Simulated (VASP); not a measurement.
# W9Se19 in VASP: notebook

W9Se19 is run at these levels: PBE; tasks: single point.

Program: VASP 6.6.1. These are calculated values, not measurements. Logs are shortened: lines on timing, memory, paths and dates and some standing lists are left out, and cuts for length are marked.

### 1 The cell of the first run

The cell holds a slab with vacuum, 28 atoms: a = 9.960 Å, b = 9.960 Å, c = 16.150 Å, α = 90.00°, β = 90.00°, γ = 120.00°.

### 2 Single point, PBE

The input, INCAR:

```
ALGO = Normal ; EDIFF = 1E-6
ENCUT = 400 ; GGA = PE
GGA_COMPAT = F ; ISIF = 2
ISMEAR = 0 ; LASPH = T
LCHARG = F ; LREAL = F
LWAVE = F ; NBANDS = 140
NELM = 120 ; NELMDL = -8
PREC = Accurate ; SIGMA = 0.05
```

The input, KPOINTS:

```
k-points
0
Gamma
  1 1 1
```

The input, POSCAR:

```
W9Se19
1.0
    9.9600000000      0.0000000000      0.0000000000
   -4.9800000000      8.6256130000      0.0000000000
    0.0000000000      0.0000000000     16.1500000000
W Se
9 19
Direct
    0.0024426675     -0.0065843436      0.1577554799
    0.0019570956      0.3261987293      0.1573429102
    0.0025933410      0.6591471238      0.1583723839
    0.3359497230     -0.0057483451      0.1570115789
    0.3349908631      0.3269965856      0.1569730650
    0.3339560006      0.6590565795      0.1584075542
    0.6684325852     -0.0064583236      0.1577690402
    0.6693759216      0.3268687107      0.1570009907
    0.6676743251      0.6577968430      0.1582397523
    0.2247872622      0.1050094643      0.2605046440
    0.2241642357      0.1049160216      0.0540934985
    0.2196297650      0.4389430641      0.2632763467
    0.2237691425      0.4384127830      0.0542504644
    0.2242637094      0.7711099489      0.2614822291
    0.2238699707      0.7702584153      0.0546850774
    0.5577239968      0.1050489977      0.2605609288
    0.5582756255      0.1049526567      0.0540567802
    0.5567373371      0.4359670437      0.2609495356
    0.5570474852      0.4365614363      0.0542825387
    0.5574535871      0.7707834794      0.2613688545
    0.5570081292      0.7698568206      0.0553515789
    0.8907428873      0.1040142886      0.2610260062
    0.8902582724      0.1030763843      0.0544400619
    0.8966399724      0.4388106677      0.2630011146
    0.8920878331      0.4383515699      0.0542426625
    0.8908041488      0.7706944422      0.2613837152
    0.8903222674      0.7697861010      0.0552938080
    0.0944013284      0.5119357894      0.4022017957
```

Potentials or basis: VASP PAW PBE potentials, release 64 (W_sv, Se).

On the command line:

```
> cat potpaw_PBE.64/W_sv/POTCAR potpaw_PBE.64/Se/POTCAR > POTCAR
> mpirun -np 1 vasp_gam > vasp.out
```

OUTCAR:

```text
EDIFF = 1E-6
   ENCUT = 400
   GGA = PE
   ISIF = 2
   ISMEAR = 0
   LASPH = T
   LREAL = F
   NELM = 120
   NELMDL = -8
   PREC = Accurate

 ion  position               nearest neighbor table
   1  0.002  0.993  0.158-  10 2.54  23 2.54  22 2.54  27 2.54  11 2.54  26 2.55   2 3.32   5 3.32
                             4 3.32   7 3.33   3 3.33   9 3.34
   2  0.002  0.326  0.157-  13 2.54  25 2.54  24 2.54  12 2.54  23 2.54  22 2.54   6 3.31   3 3.31
                             5 3.31   8 3.32   1 3.32   7 3.32
   3  0.003  0.659  0.158-  14 2.54  15 2.54  25 2.54  27 2.54  24 2.54  26 2.55   6 3.30   2 3.31
                             8 3.31   4 3.33   9 3.33   1 3.33
   4  0.336  0.994  0.157-  17 2.54  11 2.54  16 2.54  10 2.54  15 2.54  14 2.56   7 3.32   8 3.32
                             1 3.32   5 3.32   6 3.33   3 3.33
   5  0.335  0.327  0.157-  19 2.53  11 2.54  13 2.54  10 2.54  18 2.55  12 2.61   9 3.30   6 3.31
                             2 3.31   1 3.32   4 3.32   8 3.33
   6  0.334  0.659  0.158-  14 2.54  15 2.54  13 2.54  21 2.54  12 2.54  20 2.55   3 3.30   2 3.31
                             5 3.31   4 3.33   9 3.33   7 3.33
   7  0.668  0.994  0.158-  16 2.54  23 2.54  22 2.54  17 2.54  21 2.54  20 2.55   4 3.32   8 3.32
                             2 3.32   1 3.33   6 3.33   9 3.34
   8  0.669  0.327  0.157-  19 2.53  17 2.54  25 2.54  16 2.54  18 2.54  24 2.60   9 3.30   3 3.31
                             7 3.32   2 3.32   4 3.32   5 3.33
   9  0.668  0.658  0.158-  18 2.53  21 2.54  27 2.54  19 2.54  26 2.55  20 2.55   5 3.30   8 3.30
[... 4 lines left out ...]
  13  0.224  0.438  0.054-   2 2.54   5 2.54   6 2.54
  14  0.224  0.771  0.261-   3 2.54   6 2.54   4 2.56
  15  0.224  0.770  0.055-   3 2.54   6 2.54   4 2.54
[... 10 lines left out ...]
  26  0.891  0.771  0.261-   3 2.55   9 2.55   1 2.55
  27  0.890  0.770  0.055-   9 2.54   1 2.54   3 2.54
  28  0.094  0.512  0.402-

  LATTYP: Found a hexagonal cell.
 ALAT       =     9.9600000000
 C/A-ratio  =     1.6214859438

  Lattice vectors:

 A1 = (   9.9600000000,   0.0000000000,   0.0000000000)
 A2 = (  -4.9800000000,   8.6256130000,   0.0000000000)
 A3 = (   0.0000000000,   0.0000000000,  16.1500000000)

Analysis of symmetry for initial positions (statically):
=====================================================================
 Subroutine PRICEL returns:
 Original cell was already a primitive cell.

 Routine SETGRP: Setting up the symmetry group for a
 hexagonal supercell.

 Subroutine GETGRP returns: Found  1 space group operations
 (whereof  1 operations were pure point group operations)
 out of a pool of 24 trial point group operations.

The static configuration has the point symmetry C_1 .

Analysis of symmetry for dynamics (positions and initial velocities):
=====================================================================
 Subroutine PRICEL returns:
[... 149 lines left out ...]
   NUPDOWN=      -1.0000    fix difference up-down
   EMIN   =  10.00;   EMAX   =-10.00  energy-range for DOS
   EFERMI =   0.00;   METHOD = LEGACY
   ISMEAR =     0;   SIGMA  =   0.05  broadening in eV -4-tet -1-fermi 0-gaus
   EFERMI_NEDOS =   21; number of points for ismear=-14 and -15
   IALGO  =     38    algorithm
   IMIX   =      4    mixing-type and parameters
     AMIX     =   0.40;   BMIX     =  1.00
     AMIX_MAG =   1.60;   BMIX_MAG =  1.00
  volume/ion in A,a.u.               =      49.55       334.40
  Fermi-wavevector in a.u.,A,eV,Ry     =   0.912161  1.723734 11.320550  0.832037
  Thomas-Fermi vector in A             =   2.036524
   LORBIT       =      0    0 simple, 1 ext, 2 COOP (PROOUT), +10 PAW based schemes
   GGA     = PE    functional components
   LHFCALC =     F    Hartree Fock is set to
   AEXX    =    0.0000 exact exchange contribution
   IVDW    =     0    specifies the selected vdW correction
   LEPSILON=     F    determine dielectric tensor
   LRPA    =     F    only Hartree local field effects (RPA)
 non-spin polarized calculation
 Gauss-broadening in eV      SIGMA  =   0.05
  energy-cutoff  :      400.00
  volume of cell :     1387.46
 maximum number of plane-waves:     12603
 NGX is ok and might be reduce to    70
   NGX = 33   NGY = 33   NGZ = 53

 number of electron     239.9999982 magnetization

 Free energy of the ion-electron system (eV)
  ---------------------------------------------------
  ext. energy  EPLUGINS =         0.00000000
  ---------------------------------------------------
  free energy    TOTEN  =      -195.45453493 eV

  energy without entropy =     -195.42605878  energy(sigma->0) =     -195.44029685

 E-fermi :  -0.2995     XC(G=0):  -5.1577

 val. band max:       -0.3408693037   @ k =   0.0000   0.0000   0.0000
 cond. band min:      -0.2581808196   @ k =   0.0000   0.0000   0.0000
 fundamental gap:      0.0826884841
 Fermi energy:        -0.2995250616

 k-point     1 :       0.0000    0.0000    0.0000
  band No.  band energies     occupation
      1     -74.8270      2.00000
      2     -74.8163      2.00000
      3     -74.8142      2.00000
      4     -74.7711      2.00000
      5     -74.7689      2.00000
      6     -74.7289      2.00000
[... 124 lines left out ...]
    131       1.5027      0.00000
    132       1.5153      0.00000
 [bands above 132 left out]

------------------------ aborting loop because EDIFF is reached ----------------------------------------

  FORCE on cell =-STRESS in cart. coord.  units (eV):
  Direction    XX          YY          ZZ          XY          YZ          ZX
  --------------------------------------------------------------------------------------
  -------------------------------------------------------------------------------------
  Total        3.8516372      3.8480555      1.2203145     -0.0067968     -0.1346181     -0.0036368
  in kB        4.4476860      4.4435501      1.4091607     -0.0078486     -0.1554505     -0.0041996
  external PRESSURE =       3.4334656 kB  Pullay stress =       0.0000000 kB

 VOLUME and BASIS-vectors are now :
 -----------------------------------------------------------------------------
  energy-cutoff  :      400.00
  volume of cell :     1387.46
      direct lattice vectors                 reciprocal lattice vectors
     9.960000000  0.000000000  0.000000000     0.100401606  0.057966895  0.000000000
    -4.980000000  8.625613000  0.000000000     0.000000000  0.115933789  0.000000000
     0.000000000  0.000000000 16.150000000     0.000000000  0.000000000  0.061919505

 POSITION                                       TOTAL-FORCE (eV/Angst)
 -----------------------------------------------------------------------------------
     -4.92288      8.56882      2.54775         0.006064      0.007794      0.000374
     -1.60498      2.81366      2.54109        -0.004382     -0.016182     -0.004679
     -3.25672      5.68555      2.55771         0.003250      0.004987     -0.030535
     -1.60531      8.57603      2.53574        -0.007563      0.014827     -0.046515
      1.70807      2.82055      2.53511        -0.000254      0.002159      0.003832
      0.04410      5.68477      2.55828        -0.002422      0.009297     -0.023555
[... 20 lines left out ...]
      5.03408      6.63988      0.89299         0.000177      0.008739     -0.038045
     -1.60920      4.41576      6.49556        -0.001631     -0.014707      0.021362
 -----------------------------------------------------------------------------------
    total drift:                               -0.000237      0.000062     -0.000019

  FREE ENERGIE OF THE ION-ELECTRON SYSTEM (eV)
  ---------------------------------------------------
  free  energy   TOTEN  =      -195.4545349256 eV

  energy  without entropy=     -195.4260587810  energy(sigma->0) =     -195.44029685
```

stdout:

```text
POSCAR found type information on POSCAR W Se
 POSCAR found :  2 types and      28 ions
 scaLAPACK will be used
 -----------------------------------------------------------------------------
|                                                                             |
|                                                                             |
|     You have a (more or less) 'large supercell' and for larger cells it     |
|     might be more efficient to use real-space projection operators.         |
|     Therefore, try LREAL= Auto in the INCAR file.                           |
|     Mind: For very accurate calculation, you might also keep the            |
|     reciprocal projection scheme (i.e. LREAL=.FALSE.).                      |
|                                                                             |
 -----------------------------------------------------------------------------

 LDA part: xc-table for (Slater+PW92), standard interpolation
 POSCAR, INCAR and KPOINTS ok, starting setup
 FFT: planning ... GRIDC
 FFT: planning ... GRID_SOFT
 FFT: planning ... GRID
 WAVECAR not read
 entering main loop
```

Run time: 6.3 min. Hardware: 1 thread of Intel Xeon 6975P-C (Granite Rapids), shared host; peak memory 0.97 GiB.

What came out:

- Free energy: -195.4545 eV
- Largest force: 0.069 eV/Å

Forces on the atoms (eV/Å):
```
W    0.006  0.008  0.000
W   -0.004 -0.016 -0.005
W    0.003  0.005 -0.031
W   -0.008  0.015 -0.047
W    0.000  0.002  0.004
W   -0.002  0.009 -0.024
W    0.004  0.003  0.000
W   -0.004  0.008 -0.014
W    0.000 -0.016 -0.001
Se   0.000 -0.002  0.049
Se   0.002  0.004 -0.039
Se   0.019 -0.013  0.039
Se   0.005 -0.003 -0.051
Se   0.001 -0.014  0.066
Se   0.003  0.005 -0.045
Se  -0.002 -0.006  0.051
Se  -0.004  0.002 -0.040
Se  -0.004 -0.002  0.036
Se  -0.002 -0.001 -0.041
Se  -0.002  0.004  0.050
Se  -0.005  0.004 -0.040
Se   0.002  0.002  0.053
Se   0.002  0.005 -0.032
Se  -0.009 -0.003  0.069
Se   0.002 -0.004 -0.042
Se  -0.001  0.009  0.050
Se   0.000  0.009 -0.038
Se  -0.002 -0.015  0.021
```

Levels at points of the mesh, in eV from the Fermi level:
| k point | band 117 | band 118 | band 119 | band 120 | band 121 | band 122 | band 123 | band 124 |
| --- | --- | --- | --- | --- | --- | --- | --- | --- |
| (0.00, 0.00, 0.00) | -0.56 | -0.46 | -0.23 | -0.04 | 0.04 | 1.05 | 1.06 | 1.65 |

Caveat: the k points lie up to 0.73 Å⁻¹ apart; spin-orbit coupling is left out, which moves the levels of the heavy elements.

### 3 Single point, PBE

The input, INCAR:

```
PREC     = Accurate       # precision mode
ENCUT    = 400            # plane-wave cutoff, eV
EDIFF    = 1E-6           # SCF threshold, eV
ISMEAR   = 0              # smearing method
SIGMA    = 0.05           # smearing width, eV
LREAL    = False          # projectors in reciprocal space
LASPH    = True           # aspherical terms in the spheres
NELM     = 120            # most SCF steps
ALGO     = Normal         # electronic algorithm
ISIF     = 2              # what is computed and relaxed
LWAVE    = False          # write WAVECAR
LCHARG   = False          # write CHGCAR
GGA      = PE             # functional
NBANDS   = 140            # bands
GGA_COMPAT= False        
NELMDL   = -8
```

The input, KPOINTS:

```
Automatic mesh
0
Gamma
  1 1 1
```

The input, POSCAR:

```
W9Se19
1.0
    9.9600000000      0.0000000000      0.0000000000
   -4.9800000000      8.6256130000      0.0000000000
    0.0000000000      0.0000000000     16.1500000000
W Se
9 19
Direct
    0.0039344289     -0.0047731100      0.1584217957
   -0.0033390900      0.3250378843      0.1571466254
    0.0038535217      0.6597982080      0.1580060062
    0.3349779814     -0.0057506637      0.1576186997
    0.3367252210      0.3264048596      0.1607597523
    0.3381417529      0.6665762770      0.1580970279
    0.6704850115     -0.0069976476      0.1575440867
    0.6694137794      0.3287857918      0.1571964087
    0.6682999407      0.6596173513      0.1586533127
    0.2251578635      0.1040482572      0.2625085449
    0.2258578378      0.1077154748      0.0551587616
    0.2183678499      0.4432901175      0.2601018576
    0.2251567153      0.4389541937      0.0578152941
    0.2265092764      0.7741163440      0.2615402477
    0.2250378851      0.7728482602      0.0540265635
    0.5590229347      0.1052781988      0.2602762848
    0.5585698235      0.1048952695      0.0544958514
    0.5596470607      0.4382322740      0.2624601238
    0.5557706860      0.4379921752      0.0551323839
    0.5591292559      0.7725808009      0.2617462539
    0.5596204422      0.7714495190      0.0543588854
    0.8912095812      0.1049229776      0.2612986997
    0.8915534573      0.1031918543      0.0538360372
    0.8894671671      0.4366431696      0.2608854489
    0.8907986869      0.4391311087      0.0534700310
    0.8923895050      0.7713294116      0.2612572755
    0.8917995381      0.7715293974      0.0555313313
    0.1631344551      0.4789152956      0.3959807430
```

Potentials or basis: VASP PAW PBE potentials, release 64 (W_sv, Se).

On the command line:

```
> cat potpaw_PBE.64/W_sv/POTCAR potpaw_PBE.64/Se/POTCAR > POTCAR
> mpirun -np 1 vasp_gam > vasp.out
```

It took 5.1 min on 1 thread of Intel Xeon 6975P-C (Granite Rapids), shared host; peak memory 0.95 GiB.

The run converged. Its results:

- Free energy: -196.2235 eV
- Largest force: 0.607 eV/Å

Forces in eV/Å, atoms in the order of the input:
```
W   -0.024  0.015  0.011
W   -0.054 -0.006  0.012
W   -0.009  0.001 -0.004
W   -0.027 -0.002 -0.002
W   -0.011  0.011  0.045
W   -0.016  0.043 -0.019
W    0.000  0.000 -0.002
W   -0.024  0.015  0.005
W   -0.023  0.012  0.004
Se  -0.014 -0.015  0.067
Se  -0.021  0.019 -0.034
Se  -0.045  0.008 -0.010
Se  -0.013  0.006 -0.004
Se  -0.017  0.025  0.038
Se  -0.021  0.015 -0.059
Se  -0.011 -0.001  0.041
Se  -0.017 -0.002 -0.038
Se  -0.006  0.012  0.057
Se  -0.040  0.006 -0.033
Se  -0.020  0.013  0.047
Se  -0.014  0.009 -0.057
Se  -0.021  0.004  0.054
Se  -0.012  0.001 -0.045
Se  -0.054 -0.010  0.038
Se  -0.030  0.007 -0.054
Se  -0.010  0.007  0.043
Se  -0.016  0.011 -0.039
Se   0.569 -0.204 -0.061
```

Levels at points of the mesh, in eV from the Fermi level:
```csv
k point,band 117,band 118,band 119,band 120,band 121,band 122,band 123,band 124
"(0.00, 0.00, 0.00)",-0.68,-0.65,-0.42,-0.26,0.77,1.04,1.06,1.64
```

Caveat: the k points lie up to 0.73 Å⁻¹ apart; spin-orbit coupling is left out, which moves the levels of the heavy elements.
